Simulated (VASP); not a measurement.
# C (P6_3/mmc) in VASP: further runs

Runs on C. Level: LDA. Tasks: single point.

Program: VASP 6.6.1. These are calculated values, not measurements. Logs are shortened: lines on timing, memory, paths and dates and some standing lists are left out, and cuts for length are marked.

### Step 1. The cell of the first run

Symmetry: P6_3/mmc, No. 194, hexagonal system. The conventional cell has a = 2.577 Å, b = 2.577 Å, c = 7.639 Å, α = 90.00°, β = 90.00°, γ = 120.00°. C (site symmetry 3m) has 4 C at 1.31 to 1.60 Å within 1.8 Å. Within 1.8 Å of C (site symmetry 3m) lie 4 C at 1.36 to 1.60 Å.

### Step 2. Single point, LDA (atoms displaced along a vibrational mode, the cell strained)

Contents of INCAR:

```
SYSTEM = C
PREC = Accurate ; ENCUT = 520
EDIFF = 1E-6 ; ISMEAR = 0
SIGMA = 0.05 ; LREAL = .FALSE.
LASPH = .TRUE. ; NELM = 80
ALGO = Normal ; ISIF = 2
LWAVE = .FALSE. ; LCHARG = .FALSE.
GGA = CA ; NBANDS = 26
```

Contents of KPOINTS:

```
Automatic mesh
0
G
  12 12 4
  0 0 0
```

Contents of POSCAR:

```
C
1.0
    2.5767618147      0.0000000000      0.0000000000
   -1.2883809073      2.2315411910      0.0000000000
    0.0000000000      0.0000000000      7.6392674604
C
8
Direct
    0.0000000000      0.0000000000      0.0856321665
    0.0000000000      0.0000000000      0.5856321665
    0.0000000000      0.0000000000      0.4143678335
    0.0000000000      0.0000000000      0.9143678335
    0.3333333333      0.6666666667      0.1612235000
    0.6666666667      0.3333333333      0.6612235000
    0.3333333333      0.6666666667      0.3387765000
    0.6666666667      0.3333333333      0.8387765000
```

Potentials or basis: VASP PAW LDA potentials, release 64 (C).

Started as:

```console
> cat potpaw_LDA.64/C/POTCAR > POTCAR
> mpirun -np 1 vasp_std > vasp.out
```

OUTCAR:

```text
SYSTEM = C
   PREC = Accurate
   ENCUT = 520
   EDIFF = 1E-6
   ISMEAR = 0
   LREAL = .FALSE.
   LASPH = .TRUE.
   NELM = 80
   ISIF = 2
   GGA = CA

 ion  position               nearest neighbor table
   1  0.000  0.000  0.086-   4 1.31   5 1.60   5 1.60   5 1.60
   2  0.000  0.000  0.586-   3 1.31   6 1.60   6 1.60   6 1.60
   3  0.000  0.000  0.414-   2 1.31   7 1.60   7 1.60   7 1.60
   4  0.000  0.000  0.914-   1 1.31   8 1.60   8 1.60   8 1.60
   5  0.333  0.667  0.161-   7 1.36   1 1.60   1 1.60   1 1.60
   6  0.667  0.333  0.661-   8 1.36   2 1.60   2 1.60   2 1.60
   7  0.333  0.667  0.339-   5 1.36   3 1.60   3 1.60   3 1.60
   8  0.667  0.333  0.839-   6 1.36   4 1.60   4 1.60   4 1.60

  LATTYP: Found a hexagonal cell.
 ALAT       =     2.5767618147
 C/A-ratio  =     2.9646773779

  Lattice vectors:

 A1 = (   2.5767618147,   0.0000000000,   0.0000000000)
 A2 = (  -1.2883809073,   2.2315411910,   0.0000000000)
 A3 = (   0.0000000000,   0.0000000000,   7.6392674604)

Analysis of symmetry for initial positions (statically):
=====================================================================
 Subroutine PRICEL returns:
 Original cell was already a primitive cell.

 Routine SETGRP: Setting up the symmetry group for a
 hexagonal supercell.

 Subroutine GETGRP returns: Found 24 space group operations
 (whereof 12 operations were pure point group operations)
 out of a pool of 24 trial point group operations.

The static configuration has the point symmetry D_3d.
 The point group associated with its full space group is D_6h.

Analysis of symmetry for dynamics (positions and initial velocities):
=====================================================================
 Subroutine PRICEL returns:
 Original cell was already a primitive cell.

 Routine SETGRP: Setting up the symmetry group for a
 hexagonal supercell.

 Subroutine GETGRP returns: Found 24 space group operations
 (whereof 12 operations were pure point group operations)
 out of a pool of 24 trial point group operations.

The dynamic configuration has the point symmetry D_3d.
 The point group associated with its full space group is D_6h.

 Subroutine INISYM returns: Found 24 space group operations
 (whereof 12 operations are pure point group operations),
 and found     1 'primitive' translations

----------------------------------------------------------------------------------------

                                     Primitive cell

  volume of cell :      43.9269

  direct lattice vectors                    reciprocal lattice vectors
     2.576761815  0.000000000  0.000000000     0.388083988  0.224060395  0.000000000
    -1.288380907  2.231541191  0.000000000     0.000000000  0.448120789  0.000000000
     0.000000000  0.000000000  7.639267460     0.000000000  0.000000000  0.130902604

  length of vectors
     2.576761815  2.576761815  7.639267460     0.448120789  0.448120789  0.130902604

  position of ions in fractional coordinates (direct lattice)
     0.000000000  0.000000000  0.085632166
     0.000000000  0.000000000  0.585632166
     0.000000000  0.000000000  0.414367834
     0.000000000  0.000000000  0.914367834
     0.333333333  0.666666667  0.161223500
     0.666666667  0.333333333  0.661223500
     0.333333333  0.666666667  0.338776500
     0.666666667  0.333333333  0.838776500

  ion indices of the primitive-cell ions
   primitive index   ion index
                 1           1
                 2           2
                 3           3
                 4           4
                 5           5
                 6           6
                 7           7
                 8           8

----------------------------------------------------------------------------------------

 KPOINTS: Automatic mesh

Automatic generation of k-mesh.
 Grid dimensions read from file:
 generate k-points for:   12   12    4

 Generating k-lattice:

  Cartesian coordinates                     Fractional coordinates (reciprocal lattice)
     0.032340332  0.018671700  0.000000000     0.083333333  0.000000000  0.000000000
     0.000000000  0.037343399  0.000000000     0.000000000  0.083333333  0.000000000
     0.000000000  0.000000000  0.032725651     0.000000000  0.000000000  0.250000000

  Length of vectors
     0.037343399  0.037343399  0.032725651

  Shift w.r.t. Gamma in fractional coordinates (k-lattice)
     0.000000000  0.000000000  0.000000000

 Subroutine IBZKPT returns following result:
 ===========================================

 Found     57 irreducible k-points:

 Following reciprocal coordinates:
            Coordinates               Weight
  0.000000  0.000000  0.000000      1.000000
  0.083333 -0.000000  0.000000      6.000000
  0.166667  0.000000  0.000000      6.000000
  0.250000  0.000000  0.000000      6.000000
  0.333333  0.000000  0.000000      6.000000
  0.416667 -0.000000  0.000000      6.000000
[... 16 lines left out ...]
  0.250000  0.000000  0.250000     12.000000
  0.333333  0.000000  0.250000     12.000000
 [... further k-points ...]
   k-points           NKPTS =     57   k-points in BZ     NKDIM =     57   number of bands    NBANDS=     26
   number of dos      NEDOS =    301   number of ions     NIONS =      8
   total plane-waves  NPLWV =  24000
   dimension x,y,z NGX =    20 NGY =   20 NGZ =   60
   dimension x,y,z NGXF=    40 NGYF=   40 NGZF=  120
   ions per type =               8
   NGX,Y,Z   is equivalent  to a cutoff of  12.90, 12.90, 13.06 a.u.
   NGXF,Y,Z  is equivalent  to a cutoff of  25.81, 25.81, 26.11 a.u.
 SYSTEM =  C
   PREC   = accura    normal or accurate (medium, high low for compatibility)
   ISTART =      0    job   : 0-new  1-cont  2-samecut
   ICHARG =      2    charge: 1-file 2-atom 10-const
   ISPIN  =      1    spin polarized calculation?
   LNONCOLLINEAR =      F non collinear calculations
   LSORBIT =      F    spin-orbit coupling
   LASPH  =      T    aspherical Exc in radial PAW
   ENCUT  =  520.0 eV  38.22 Ry    6.18 a.u.   4.79  4.79 14.20*2*pi/ulx,y,z
   NELM   =     80;   NELMIN=  2; NELMDL= -5     # of ELM steps
   EDIFF  = 0.1E-05   stopping-criterion for ELM
   LREAL  =      F    real-space projection
   EDIFFG = 0.1E-04   stopping-criterion for IOM
   NSW    =      0    number of steps for IOM
   IBRION =     -1    ionic relax: 0-MD 1-quasi-New 2-CG
   NFREE  =      0    steps in history (QN), initial steepest desc. (CG)
   ISIF   =      2    stress and relaxation
   ISYM   =      2    0-nonsym 1-usesym 2-fastsym
   POTIM  = 0.5000    time-step for ionic-motion
   TEBEG  =    0.0;   TEEND  =   0.0 temperature during run
   PSTRESS=    0.0 pullay stress
   NELECT =      32.0000    total number of electrons
   NUPDOWN=      -1.0000    fix difference up-down
   EMIN   =  10.00;   EMAX   =-10.00  energy-range for DOS
   EFERMI =   0.00;   METHOD = LEGACY
   ISMEAR =     0;   SIGMA  =   0.05  broadening in eV -4-tet -1-fermi 0-gaus
   EFERMI_NEDOS =   21; number of points for ismear=-14 and -15
   IALGO  =     38    algorithm
   IMIX   =      4    mixing-type and parameters
     AMIX     =   0.40;   BMIX     =  1.00
     AMIX_MAG =   1.60;   BMIX_MAG =  1.00
  volume/ion in A,a.u.               =       5.49        37.05
  Fermi-wavevector in a.u.,A,eV,Ry     =   1.473040  2.783642 29.522556  2.169847
  Thomas-Fermi vector in A             =   2.587981
   LORBIT       =      0    0 simple, 1 ext, 2 COOP (PROOUT), +10 PAW based schemes
   GGA     = CA    functional components
   LHFCALC =     F    Hartree Fock is set to
   AEXX    =    0.0000 exact exchange contribution
   IVDW    =     0    specifies the selected vdW correction
   LEPSILON=     F    determine dielectric tensor
   LRPA    =     F    only Hartree local field effects (RPA)
 non-spin polarized calculation
 Gauss-broadening in eV      SIGMA  =   0.05
  energy-cutoff  :      520.00
  volume of cell :       43.93
 maximum number of plane-waves:      1198
 NGX is ok and might be reduce to    20

 number of electron      31.9999999 magnetization

 Free energy of the ion-electron system (eV)
  ---------------------------------------------------
  ext. energy  EPLUGINS =         0.00000000
  ---------------------------------------------------
  free energy    TOTEN  =       -77.80918988 eV

  energy without entropy =      -77.80918988  energy(sigma->0) =      -77.80918988

 E-fermi :  11.6056     XC(G=0): -13.6268

 val. band max:       11.3935612526   @ k =   0.0000   0.0000   0.0000
 cond. band min:      13.5488492719   @ k =   0.0000   0.0000   0.0000
 fundamental gap:      2.1552880193
 Fermi energy:        11.6056191578

 k-point     1 :       0.0000    0.0000    0.0000
  band No.  band energies     occupation
      1     -11.7117      2.00000
      2      -9.8876      2.00000
      3      -9.6224      2.00000
      4      -4.4819      2.00000
      5      -3.7968      2.00000
      6       3.5626      2.00000
[... 18 lines left out ...]
     25      18.1145      0.00000
     26      18.7208      0.00000

 k-point     2 :       0.0833   -0.0000    0.0000
  band No.  band energies     occupation
      1     -11.5505      2.00000
      2      -9.7299      2.00000
      3      -9.4647      2.00000
      4      -4.3538      2.00000
      5      -3.6523      2.00000
      6       3.5264      2.00000
[... 18 lines left out ...]
     25      18.4903      0.00000
     26      19.2677      0.00000

 k-point     3 :       0.1667    0.0000    0.0000
  band No.  band energies     occupation
      1     -11.0692      2.00000
      2      -9.2599      2.00000
      3      -8.9947      2.00000
      4      -3.9881      2.00000
      5      -3.2215      2.00000
      6       3.2185      2.00000
[... 572 lines left out ...]
 k-point    23 :       0.2500    0.0000    0.2500
  band No.  band energies     occupation
      1     -10.1553      2.00000
      2      -9.1979      2.00000
      3      -7.2966      2.00000
      4      -4.6406      2.00000
      5      -1.3030      2.00000
      6       1.1815      2.00000
[... 18 lines left out ...]
     25      21.5647      0.00000
     26      21.9535      0.00000

 k-point    24 :       0.3333    0.0000    0.2500
  band No.  band energies     occupation
      1      -9.0724      2.00000
      2      -8.1362      2.00000
      3      -6.3029      2.00000
      4      -3.9085      2.00000
      5      -1.3855      2.00000
      6      -0.3961      2.00000
[... 18 lines left out ...]
     25      22.7820      0.00000
     26      22.9241      0.00000

 [... further k-points ...]
[... 5 lines left out ...]
  --------------------------------------------------------------------------------------
  -------------------------------------------------------------------------------------
  Total      -10.7938348    -10.7938348     44.0785836     -0.0000000      0.0000000      0.0000000
  in kB     -393.6909666   -393.6909666   1607.7085238     -0.0000000      0.0000000      0.0000000
  external PRESSURE =     273.4421969 kB  Pullay stress =       0.0000000 kB

 VOLUME and BASIS-vectors are now :
 -----------------------------------------------------------------------------
  energy-cutoff  :      520.00
  volume of cell :       43.93
      direct lattice vectors                 reciprocal lattice vectors
     2.576761815  0.000000000  0.000000000     0.388083988  0.224060395  0.000000000
    -1.288380907  2.231541191  0.000000000     0.000000000  0.448120789  0.000000000
     0.000000000  0.000000000  7.639267460     0.000000000  0.000000000  0.130902604

 POSITION                                       TOTAL-FORCE (eV/Angst)
 -----------------------------------------------------------------------------------
      0.00000      0.00000      0.65417         0.000000     -0.000000      8.508793
      0.00000      0.00000      4.47380        -0.000000     -0.000000      8.508793
      0.00000      0.00000      3.16547         0.000000      0.000000     -8.508793
      0.00000      0.00000      6.98510        -0.000000     -0.000000     -8.508793
     -0.00000      1.48769      1.23163        -0.000000      0.000000     -6.478207
      1.28838      0.74385      5.05126         0.000000     -0.000000     -6.478207
     -0.00000      1.48769      2.58800         0.000000      0.000000      6.478207
      1.28838      0.74385      6.40764         0.000000     -0.000000      6.478207
 -----------------------------------------------------------------------------------
    total drift:                                0.000000     -0.000000     -0.000000

  FREE ENERGIE OF THE ION-ELECTRON SYSTEM (eV)
  ---------------------------------------------------
  free  energy   TOTEN  =       -77.8091898828 eV

  energy  without entropy=      -77.8091898828  energy(sigma->0) =      -77.80918988
```

Run time: 24 s. Hardware: 1 thread of Intel Xeon 6975P-C (Granite Rapids), shared host; peak memory 0.16 GiB.

What came out:

```yaml
Free_energy: -77.8092 eV
Pressure: 27.3 GPa
Largest_force: 8.509 eV/Å
Band_gap_on_the_k_mesh: 2.16 eV
```

Forces on the atoms (eV/Å):
```
C    0.000  0.000  8.509
C    0.000  0.000  8.509
C    0.000  0.000 -8.509
C    0.000  0.000 -8.509
C    0.000  0.000 -6.478
C    0.000  0.000 -6.478
C    0.000  0.000  6.478
C    0.000  0.000  6.478
```

Stress tensor (GPa, compression positive):
```
-39.37   0.00   0.00
  0.00 -39.37   0.00
  0.00   0.00 160.77
```

Levels at points of the mesh, in eV from the valence-band top:
| k point | band 12 | band 13 | band 14 | band 15 | band 16 | band 17 | band 18 | band 19 | band 20 | band 21 |
| --- | --- | --- | --- | --- | --- | --- | --- | --- | --- | --- |
| (0.00, 0.00, 0.00) | -3.48 | -3.48 | -3.30 | 0.00 | 0.00 | 2.16 | 2.16 | 5.66 | 5.67 | 5.67 |
| (0.50, 0.00, 0.00) | -6.43 | -6.14 | -5.94 | -5.36 | -2.60 | 2.35 | 3.70 | 4.58 | 4.59 | 6.02 |
| (0.00, 0.00, 0.50) | -4.53 | -1.63 | -1.63 | -1.63 | -1.63 | 3.97 | 3.97 | 3.97 | 3.97 | 5.70 |
| (0.50, 0.00, 0.50) | -7.70 | -6.57 | -6.57 | -4.08 | -4.08 | 2.82 | 2.82 | 6.10 | 6.10 | 6.74 |

Caveat: the cell differs from its parent crystal (atoms displaced along a vibrational mode, the cell strained); the stress differs along the axes, from -39 to 161 GPa; forces of over 1 eV/Å act on the atoms, so gaps and moduli don't describe the material at rest.

### Step 3. Single point, LDA (atoms displaced along a vibrational mode, the cell strained)

Contents of INCAR:

```
PREC = Accurate
ENCUT = 1300
EDIFF = 1E-6
ISMEAR = 0
SIGMA = 0.05
LREAL = False
LASPH = True
NELM = 120
ALGO = Normal
ISIF = 2
LWAVE = False
LCHARG = True
GGA = CA
LELF = True
LVHAR = True
NBANDS = 26
GGA_COMPAT = False
```

Contents of KPOINTS:

```
regular mesh
0
Gamma
  12 12 4
```

Contents of POSCAR:

```
C
1.0
    2.5767618147      0.0000000000      0.0000000000
   -1.2883809073      2.2315411910      0.0000000000
    0.0000000000      0.0000000000      7.6392674604
C
8
Direct
    0.0000000000      0.0000000000      0.0870930396
    0.0000000000      0.0000000000      0.5870930396
    0.0000000000      0.0000000000      0.4129069604
    0.0000000000      0.0000000000      0.9129069604
    0.3333333333      0.6666666667      0.1600876728
    0.6666666667      0.3333333333      0.6600876728
    0.3333333333      0.6666666667      0.3399123272
    0.6666666667      0.3333333333      0.8399123272
```

Potentials or basis: VASP PAW LDA potentials, release 64 (C_h).

Started as:

```console
> cat potpaw_LDA.64/C_h/POTCAR > POTCAR
> mpirun -np 1 vasp_std > vasp.out
```

Run time: 4.1 min. Hardware: 1 thread of Intel Xeon Platinum 8259CL at 2.50GHz (Skylake/Cascade Lake), shared host; peak memory 0.31 GiB.

It converged, with:

```yaml
Free_energy: -78.4507 eV
Pressure: 22.4 GPa
Largest_force: 6.755 eV/Å
Band_gap_on_the_k_mesh: 2.50 eV (least direct gap 2.55 eV)
```

Forces on the atoms (eV/Å):
```
C    0.000  0.000  6.755
C    0.000  0.000  6.755
C    0.000  0.000 -6.755
C    0.000  0.000 -6.755
C    0.000  0.000 -5.320
C    0.000  0.000 -5.320
C    0.000  0.000  5.320
C    0.000  0.000  5.320
```

Stress tensor (GPa, compression positive):
```
-40.21   0.00   0.00
  0.00 -40.21   0.00
  0.00   0.00 147.76
```

Levels at points of the mesh, in eV from the valence-band top:
```tsv
k point	band 12	band 13	band 14	band 15	band 16	band 17	band 18	band 19	band 20	band 21
(0.00, 0.00, 0.00)	-3.30	-3.30	-2.77	0.00	0.00	2.55	2.55	5.80	5.80	5.80
(0.50, 0.00, 0.00)	-6.26	-6.01	-5.61	-5.02	-2.60	2.50	3.96	4.70	5.16	6.32
(0.00, 0.00, 0.50)	-4.05	-1.50	-1.50	-1.50	-1.50	4.21	4.21	4.21	4.21	5.80
(0.50, 0.00, 0.50)	-7.47	-6.23	-6.23	-3.99	-3.99	2.98	2.98	6.35	6.35	7.11
```

Caveat: the cell differs from its parent crystal (atoms displaced along a vibrational mode, the cell strained); the stress differs along the axes, from -40 to 148 GPa; forces of over 1 eV/Å act on the atoms, so gaps and moduli don't describe the material at rest. A k mesh can miss the band edges.
